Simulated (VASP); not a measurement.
A run of VASP 6.6.1:

The input INCAR:

```
SYSTEM = CdH2O2
ALGO = Normal
EDIFF = 1E-6
ENCUT = 520
GGA = PS
ISIF = 2
ISMEAR = 0
LASPH = .TRUE.
LCHARG = .FALSE.
LREAL = .FALSE.
LWAVE = .FALSE.
NBANDS = 21
NELM = 100
PREC = Accurate
SIGMA = 0.05
```

KPOINTS

```
k-points
0
G
  12 12 8
  0 0 0
```

Contents of POSCAR:

```
CdH2O2
1.0
    3.4588140160      0.0000000000      0.0000000000
   -1.7294070080      2.9954208048      0.0000000000
    0.0000000000      0.0000000000      4.7964834012
Cd H O
1 2 2
Direct
    0.0000000000      0.0000000000      0.0000000000
    0.6666666667      0.3333333333      0.5509607200
    0.3333333333      0.6666666667      0.4490392800
    0.6666666667      0.3333333333      0.7593720000
    0.3333333333      0.6666666667      0.2406280000
```

Potentials or basis: VASP PAW PBE potentials, release 64 (Cd, H, O).

Launch:

```console
$ cat potpaw_PBE.64/Cd/POTCAR potpaw_PBE.64/H/POTCAR potpaw_PBE.64/O/POTCAR > POTCAR
$ mpirun -np 1 vasp_std > vasp.out
```

Hardware: 1 thread of Intel(R) Xeon(R) 6975P-C (Granite Rapids) (shared host).

Task: Estimate the wall time of this run.

Result: Run time: 56 s on 1 thread of Intel(R) Xeon(R) 6975P-C (Granite Rapids), on a shared host, peak memory 0.26 GiB. Counts: scf iterations 14, k points 131.
